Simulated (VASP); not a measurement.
# SrTiO3 (Pm-3m) in VASP: notebook

SrTiO3 is run at these levels: LDA; tasks: single point, relaxation of cell and atoms.

All numbers are computed with VASP 6.6.1; they aren't measurements. Logs are shortened: lines on timing, memory, paths and dates and some standing lists are left out, and cuts for length are marked.

## 1. The cell of the first run

Symmetry: Pm-3m, No. 221, cubic system. Conventional cell: a = 3.913 Å, b = 3.913 Å, c = 3.913 Å, α = 90.00°, β = 90.00°, γ = 90.00°. Sr (site symmetry m-3m) has 12 O at 2.77 Å and 8 Ti at 3.39 Å within 3.6 Å. Ti (site symmetry m-3m) has 6 O at 1.96 Å within 2.6 Å. Within 2.6 Å of O (site symmetry 4/mmm) lie 2 Ti at 1.96 Å.

## 2. Single point, LDA

File INCAR:

```
SYSTEM = SrTiO3
ALGO     = Normal         ! electronic algorithm
EDIFF    = 1E-7           ! SCF threshold, eV
ENCUT    = 520            ! plane-wave cutoff, eV
GGA      = CA             ! functional
ISIF     = 2              ! what is computed and relaxed
ISMEAR   = 0              ! smearing method
LASPH    = .True.         ! aspherical terms in the spheres
LCHARG   = .True.         ! write CHGCAR
LELF     = .True.         ! ELF
LREAL    = .False.        ! projectors in reciprocal space
LVHAR    = .True.       
LWAVE    = .False.        ! write WAVECAR
NBANDS   = 28             ! bands
NELM     = 60             ! most SCF steps
PREC     = Accurate       ! precision mode
SIGMA    = 0.1            ! smearing width, eV
```

File KPOINTS:

```
k-points
0
Gamma
  6 6 6
  0 0 0
```

File POSCAR:

```
SrTiO3
1.0
    3.9127013100      0.0000000000      0.0000000000
    0.0000000000      3.9127013100      0.0000000000
    0.0000000000      0.0000000000      3.9127013100
Sr Ti O
1 1 3
Direct
    0.0000000000      0.0000000000      0.0000000000
    0.5000000000      0.5000000000      0.5000000000
    0.5000000000      0.0000000000      0.5000000000
    0.5000000000      0.5000000000      0.0000000000
    0.0000000000      0.5000000000      0.5000000000
```

Potentials or basis: VASP PAW LDA potentials, release 64 (Sr_sv, Ti_sv, O).

Command:

```
$ cat potpaw_LDA.64/Sr_sv/POTCAR potpaw_LDA.64/Ti_sv/POTCAR potpaw_LDA.64/O/POTCAR > POTCAR
$ mpirun -np 1 vasp_std > vasp.out
```

OUTCAR:

```text
SYSTEM = SrTiO3
   EDIFF = 1E-7
   ENCUT = 520
   GGA = CA
   ISIF = 2
   ISMEAR = 0
   LASPH = .True.
   LREAL = .False.
   NELM = 60
   PREC = Accurate

 ion  position               nearest neighbor table
   1  0.000  0.000  0.000-   3 2.77   4 2.77   5 2.77   3 2.77   5 2.77   4 2.77   5 2.77   5 2.77
                             3 2.77   4 2.77   3 2.77   4 2.77   2 3.39   2 3.39   2 3.39   2 3.39
   2  0.500  0.500  0.500-   3 1.96   4 1.96   5 1.96   4 1.96   3 1.96   5 1.96   1 3.39   1 3.39
                             1 3.39   1 3.39   1 3.39   1 3.39   1 3.39   1 3.39
   3  0.500  0.000  0.500-   2 1.96   2 1.96   1 2.77   1 2.77   1 2.77   1 2.77
   4  0.500  0.500  0.000-   2 1.96   2 1.96   1 2.77   1 2.77   1 2.77   1 2.77
   5  0.000  0.500  0.500-   2 1.96   2 1.96   1 2.77   1 2.77   1 2.77   1 2.77

  LATTYP: Found a simple cubic cell.
 ALAT       =     3.9127013100

  Lattice vectors:

 A1 = (   3.9127013100,   0.0000000000,   0.0000000000)
 A2 = (   0.0000000000,   3.9127013100,   0.0000000000)
 A3 = (   0.0000000000,   0.0000000000,   3.9127013100)

Analysis of symmetry for initial positions (statically):
=====================================================================
 Subroutine PRICEL returns:
 Original cell was already a primitive cell.

 Routine SETGRP: Setting up the symmetry group for a
 simple cubic supercell.

 Subroutine GETGRP returns: Found 48 space group operations
 (whereof 48 operations were pure point group operations)
 out of a pool of 48 trial point group operations.

The static configuration has the point symmetry O_h .

Analysis of symmetry for dynamics (positions and initial velocities):
=====================================================================
 Subroutine PRICEL returns:
 Original cell was already a primitive cell.

 Routine SETGRP: Setting up the symmetry group for a
 simple cubic supercell.

 Subroutine GETGRP returns: Found 48 space group operations
 (whereof 48 operations were pure point group operations)
 out of a pool of 48 trial point group operations.

The dynamic configuration has the point symmetry O_h .

 Subroutine INISYM returns: Found 48 space group operations
 (whereof 48 operations are pure point group operations),
 and found     1 'primitive' translations

----------------------------------------------------------------------------------------

                                     Primitive cell

  volume of cell :      59.9005
[... 91 lines left out ...]
   LREAL  =      F    real-space projection
   EDIFFG = 0.1E-05   stopping-criterion for IOM
   NSW    =      0    number of steps for IOM
   IBRION =     -1    ionic relax: 0-MD 1-quasi-New 2-CG
   NFREE  =      0    steps in history (QN), initial steepest desc. (CG)
   ISIF   =      2    stress and relaxation
   ISYM   =      2    0-nonsym 1-usesym 2-fastsym
   POTIM  = 0.5000    time-step for ionic-motion
   TEBEG  =    0.0;   TEEND  =   0.0 temperature during run
   PSTRESS=    0.0 pullay stress
   NELECT =      40.0000    total number of electrons
   NUPDOWN=      -1.0000    fix difference up-down
   EMIN   =  10.00;   EMAX   =-10.00  energy-range for DOS
   EFERMI =   0.00;   METHOD = LEGACY
   ISMEAR =     0;   SIGMA  =   0.10  broadening in eV -4-tet -1-fermi 0-gaus
   EFERMI_NEDOS =   21; number of points for ismear=-14 and -15
   IALGO  =     38    algorithm
   IMIX   =      4    mixing-type and parameters
     AMIX     =   0.40;   BMIX     =  1.00
     AMIX_MAG =   1.60;   BMIX_MAG =  1.00
  volume/ion in A,a.u.               =      11.98        80.85
  Fermi-wavevector in a.u.,A,eV,Ry     =   1.430929  2.704064 27.858721  2.047558
  Thomas-Fermi vector in A             =   2.550721
   LORBIT       =      0    0 simple, 1 ext, 2 COOP (PROOUT), +10 PAW based schemes
   GGA     = CA    functional components
   LHFCALC =     F    Hartree Fock is set to
   AEXX    =    0.0000 exact exchange contribution
   IVDW    =     0    specifies the selected vdW correction
   LEPSILON=     F    determine dielectric tensor
   LRPA    =     F    only Hartree local field effects (RPA)
 non-spin polarized calculation
 Gauss-broadening in eV      SIGMA  =   0.10
  energy-cutoff  :      520.00
  volume of cell :       59.90
 maximum number of plane-waves:      1640
 NGX is ok and might be reduce to    30

 number of electron      40.0000001 magnetization

 Free energy of the ion-electron system (eV)
  ---------------------------------------------------
  ext. energy  EPLUGINS =         0.00000000
  ---------------------------------------------------
  free energy    TOTEN  =       -44.12468542 eV

  energy without entropy =      -44.12468542  energy(sigma->0) =      -44.12468542

 E-fermi :   4.3940     XC(G=0): -11.7656

 val. band max:        3.8276118600   @ k =   0.5000   0.5000   0.5000
 cond. band min:       5.5670810383   @ k =   0.0000   0.0000   0.0000
 fundamental gap:      1.7394691783
 Fermi energy:         4.3939611966

 k-point     1 :       0.0000    0.0000    0.0000
  band No.  band energies     occupation
      1     -51.9244      2.00000
      2     -28.6827      2.00000
      3     -28.5724      2.00000
      4     -28.5724      2.00000
      5     -28.5724      2.00000
      6     -13.2816      2.00000
[... 609 lines left out ...]
     27      12.1547      0.00000
     28      12.1547      0.00000

------------------------ aborting loop because EDIFF is reached ----------------------------------------

  FORCE on cell =-STRESS in cart. coord.  units (eV):
  Direction    XX          YY          ZZ          XY          YZ          ZX
  --------------------------------------------------------------------------------------
  -------------------------------------------------------------------------------------
  Total       -2.7380917     -2.7380917     -2.7380917      0.0000000     -0.0000000      0.0000000
  in kB      -73.2366530    -73.2366530    -73.2366530      0.0000000     -0.0000000      0.0000000
  external PRESSURE =     -73.2366530 kB  Pullay stress =       0.0000000 kB

 VOLUME and BASIS-vectors are now :
 -----------------------------------------------------------------------------
  energy-cutoff  :      520.00
  volume of cell :       59.90
      direct lattice vectors                 reciprocal lattice vectors
     3.912701310  0.000000000  0.000000000     0.255577904  0.000000000  0.000000000
     0.000000000  3.912701310  0.000000000     0.000000000  0.255577904  0.000000000
     0.000000000  0.000000000  3.912701310     0.000000000  0.000000000  0.255577904

 POSITION                                       TOTAL-FORCE (eV/Angst)
 -----------------------------------------------------------------------------------
      0.00000      0.00000      0.00000         0.000000      0.000000      0.000000
      1.95635      1.95635      1.95635         0.000000      0.000000      0.000000
      1.95635      0.00000      1.95635         0.000000      0.000000      0.000000
      1.95635      1.95635      0.00000         0.000000      0.000000      0.000000
      0.00000      1.95635      1.95635         0.000000      0.000000      0.000000
 -----------------------------------------------------------------------------------
    total drift:                                0.000000      0.000000     -0.000000

  FREE ENERGIE OF THE ION-ELECTRON SYSTEM (eV)
  ---------------------------------------------------
  free  energy   TOTEN  =       -44.1246854191 eV

  energy  without entropy=      -44.1246854191  energy(sigma->0) =      -44.12468542
```

OSZICAR:

```text
N       E                     dE             d eps       ncg     rms          rms(c)
DAV:   1     0.426120208629E+03    0.42612E+03   -0.21136E+04  1120   0.159E+03
DAV:   2    -0.877480795045E+01   -0.43490E+03   -0.41446E+03  1272   0.434E+02
DAV:   3    -0.520573552073E+02   -0.43283E+02   -0.42962E+02  1536   0.135E+02
DAV:   4    -0.541402112845E+02   -0.20829E+01   -0.20785E+01  1700   0.253E+01
DAV:   5    -0.541941992851E+02   -0.53988E-01   -0.53981E-01  1504   0.326E+00    0.264E+01
DAV:   6    -0.443891583717E+02    0.98050E+01   -0.52754E+01  1544   0.635E+01    0.158E+01
DAV:   7    -0.442689752040E+02    0.12018E+00   -0.80385E+00  1432   0.217E+01    0.111E+01
DAV:   8    -0.442190866185E+02    0.49889E-01   -0.17347E+00  1344   0.133E+01    0.292E+00
DAV:   9    -0.441359183062E+02    0.83168E-01   -0.37594E-01  1368   0.595E+00    0.108E+00
DAV:  10    -0.441326115269E+02    0.33068E-02   -0.10929E-01  1420   0.229E+00    0.796E-01
DAV:  11    -0.441247231428E+02    0.78884E-02   -0.29332E-02  1744   0.147E+00    0.146E-01
DAV:  12    -0.441247370674E+02   -0.13925E-04   -0.15690E-03  1396   0.416E-01    0.120E-01
DAV:  13    -0.441247382230E+02   -0.11556E-05   -0.10915E-03  1680   0.246E-01    0.714E-02
DAV:  14    -0.441246933678E+02    0.44855E-04   -0.12169E-04  1444   0.994E-02    0.298E-02
DAV:  15    -0.441246868731E+02    0.64947E-05   -0.52252E-05  1632   0.494E-02    0.189E-02
DAV:  16    -0.441246853731E+02    0.15000E-05   -0.85284E-06  1260   0.362E-02    0.315E-03
DAV:  17    -0.441246854191E+02   -0.45928E-07   -0.77168E-07  1548   0.572E-03
   1 F= -.44124685E+02 E0= -.44124685E+02  d E =-.103246E-16
```

stdout:

```text
POSCAR found type information on POSCAR SrTiO
 POSCAR found :  3 types and       5 ions
 scaLAPACK will be used
 LDA part: xc-table for (Slater(with rela. corr.)+CA(PZ))
 , standard interpolation
 POSCAR, INCAR and KPOINTS ok, starting setup
 FFT: planning ... GRIDC
 FFT: planning ... GRID_SOFT
 FFT: planning ... GRID
 WAVECAR not read
 entering main loop
```

Wall time 76 s (1 thread of Oxide Virtual Turin-like, shared host); peak memory 0.13 GiB.

Results:

```yaml
Free_energy: -44.1247 eV
Pressure: -7.3 GPa
Band_gap_on_the_k_mesh: 1.74 eV (least direct gap 2.10 eV)
```

Caveat: the cell stands under tension.

## 3. Relaxation of cell and atoms, LDA

File INCAR:

```
ALGO = Normal
EDIFF = 1E-6
EDIFFG = -0.05
ENCUT = 600
IBRION = 2
ISIF = 3
ISMEAR = 0
LASPH = T
LCHARG = F
LREAL = F
LWAVE = F
NELM = 60
NSW = 100
PREC = Accurate
SIGMA = 0.1
```

File KPOINTS:

```
k-points
0
Gamma
  6 6 6
```

POSCAR is that of step 2.

Potentials or basis: VASP PAW LDA potentials, release 64 (Sr_sv, Ti_sv, O).

Command:

```
$ cat potpaw_LDA.64/Sr_sv/POTCAR potpaw_LDA.64/Ti_sv/POTCAR potpaw_LDA.64/O/POTCAR > POTCAR
$ mpirun -np 1 vasp_std > vasp.out
```

Run time: 2.2 min. Hardware: 1 thread of Oxide Virtual Turin-like, shared host; peak memory 0.15 GiB.

The run converged. Its results:

```yaml
Free_energy: -44.1900 eV
Relaxed_volume: 11.50 Å³/atom
Relaxed_cell: a = 3.860 Å, b = 3.860 Å, c = 3.860 Å, α = 90.00°, β = 90.00°, γ = 90.00°
Space_group_after_relaxing_to_0.1_Å: Pm-3m (No. 221)
Energy_gained_by_relaxing: 11.7 meV/atom
Ionic_steps: 3
Pressure_after_relaxing: -0.1 GPa
Band_gap_on_the_k_mesh: 1.81 eV (least direct gap 2.14 eV)
```

The path:
```
step  energy change (eV)  largest force (eV/Å)  pressure (GPa)  volume (Å³)
   1              0.0000                0.0000           -7.60        59.90
   2              0.0084                0.0000            9.36        55.11
   3             -0.0585                0.0000           -0.07        57.52
```

Final structure:
```
Sr Ti O
1.0
     3.86011    0.00000    0.00000
     0.00000    3.86011    0.00000
     0.00000    0.00000    3.86011
Sr Ti O
1 1 3
Direct
  0.00000 0.00000 0.00000
  0.50000 0.50000 0.50000
  0.50000 0.00000 0.50000
  0.50000 0.50000 0.00000
  0.00000 0.50000 0.50000
```

Levels at points of the mesh, in eV from the valence-band top:
| k point | band 16 | band 17 | band 18 | band 19 | band 20 | band 21 | band 22 | band 23 | band 24 |
| --- | --- | --- | --- | --- | --- | --- | --- | --- | --- |
| (0.00, 0.00, 0.00) | -1.25 | -1.25 | -0.34 | -0.34 | -0.34 | 1.81 | 1.81 | 1.81 | 4.57 |
| (0.50, 0.00, 0.00) | -2.49 | -2.49 | -2.16 | -0.73 | -0.73 | 2.00 | 3.92 | 3.92 | 4.61 |
| (0.50, 0.50, 0.00) | -3.06 | -1.71 | -1.62 | -1.62 | -0.10 | 3.93 | 3.93 | 4.39 | 5.64 |
| (0.50, 0.50, 0.50) | -3.88 | -3.88 | 0.00 | 0.00 | 0.00 | 4.65 | 4.65 | 4.65 | 6.98 |

## 4. Relaxation of cell and atoms, LDA

This run uses another cell than the first one, of 11.45 Å³/atom.

File INCAR:

```
PREC = Accurate
ENCUT = 600
EDIFF = 1E-6
ISMEAR = 0
SIGMA = 0.02
LREAL = False
LASPH = True
NELM = 60
ALGO = Normal
ISIF = 3
LWAVE = False
LCHARG = False
IBRION = 2
NSW = 100
EDIFFG = -0.002
```

File KPOINTS:

```
regular mesh
0
Gamma
  8 8 8
```

Edit POSCAR of step 3 so:

```diff
@@ -2,5 +2,5 @@
 1.0
-    3.9127013100      0.0000000000      0.0000000000
-    0.0000000000      3.9127013100      0.0000000000
-    0.0000000000      0.0000000000      3.9127013100
+    3.8545763383      0.0000000000      0.0000000000
+    0.0000000000      3.8545763383      0.0000000000
+    0.0000000000      0.0000000000      3.8545763383
 Sr Ti O
```

Command:

```
$ cat potpaw_LDA.64/Sr_sv/POTCAR potpaw_LDA.64/Ti_sv/POTCAR potpaw_LDA.64/O/POTCAR > POTCAR
$ mpirun -np 1 vasp_std > vasp.out
```

Run time: 2.9 min. Hardware: 1 thread of Oxide Virtual Turin-like, shared host; peak memory 0.17 GiB.

The run converged. Its results:

| Quantity | Value |
| --- | --- |
| Free energy | -44.1841 eV |
| Relaxed volume | 11.50 Å³/atom |
| Relaxed cell | a = 3.860 Å, b = 3.860 Å, c = 3.860 Å, α = 90.00°, β = 90.00°, γ = 90.00° |
| Space group after relaxing (to 0.1 Å) | Pm-3m (No. 221) |
| Energy gained by relaxing | 0.1 meV/atom |
| Ionic steps | 3 |
| Pressure after relaxing | 0.0 GPa |
| Band gap on the k mesh | 1.81 eV (least direct gap 2.15 eV) |

Step by step:
```tsv
step	energy change (eV)	largest force (eV/Å)	pressure (GPa)	volume (Å³)
1	0.0000	0.0000	0.79	57.27
2	0.0000	0.0000	-0.79	57.74
3	-0.0006	0.0000	-0.01	57.51
```

Final structure:
```
Sr Ti O
1.0
     3.85997    0.00000    0.00000
     0.00000    3.85997    0.00000
     0.00000    0.00000    3.85997
Sr Ti O
1 1 3
Cartesian
  0.0000 0.0000 0.0000
  1.9300 1.9300 1.9300
  1.9300 0.0000 1.9300
  1.9300 1.9300 0.0000
  0.0000 1.9300 1.9300
```

Levels at points of the mesh, in eV from the valence-band top:
```
           k point  band 17  band 18  band 19  band 20  band 21  band 22  band 23  band 24
(0.00, 0.00, 0.00)    -1.25    -0.34    -0.34    -0.34     1.81     1.81     1.81     4.57
(0.50, 0.00, 0.00)    -2.49    -2.16    -0.73    -0.73     2.01     3.92     3.92     4.62
(0.50, 0.50, 0.00)    -1.71    -1.62    -1.62    -0.10     3.93     3.93     4.39     5.64
(0.50, 0.50, 0.50)    -3.88     0.00     0.00     0.00     4.65     4.65     4.65     6.98
```

A k mesh can miss the band edges.

## 5. Overview

```tsv
task	cell	k mesh	cutoff (eV)	smearing	gap on the mesh (eV)	pressure (GPa)	relaxed volume (Å³/atom)
single point	a = 3.913 Å, 5 atoms	6 × 6 × 6	520	gaussian 0.1 eV	1.74	-7.3	-
relaxation of cell and atoms	relaxed from a = 3.913 Å, 5 atoms	6 × 6 × 6	600	gaussian 0.1 eV	1.81	-0.1	11.50
relaxation of cell and atoms	relaxed from a = 3.855 Å, 5 atoms	8 × 8 × 8	600	gaussian 0.02 eV	1.81	0.0	11.50
```

Alike in all rows: level LDA; potentials or basis VASP PAW LDA potentials, release 64 (Sr_sv, Ti_sv, O); no spin polarisation.

Caveats: the cell stands under tension (at least some runs).

Absolute energies hang on the potentials; compare differences alone.
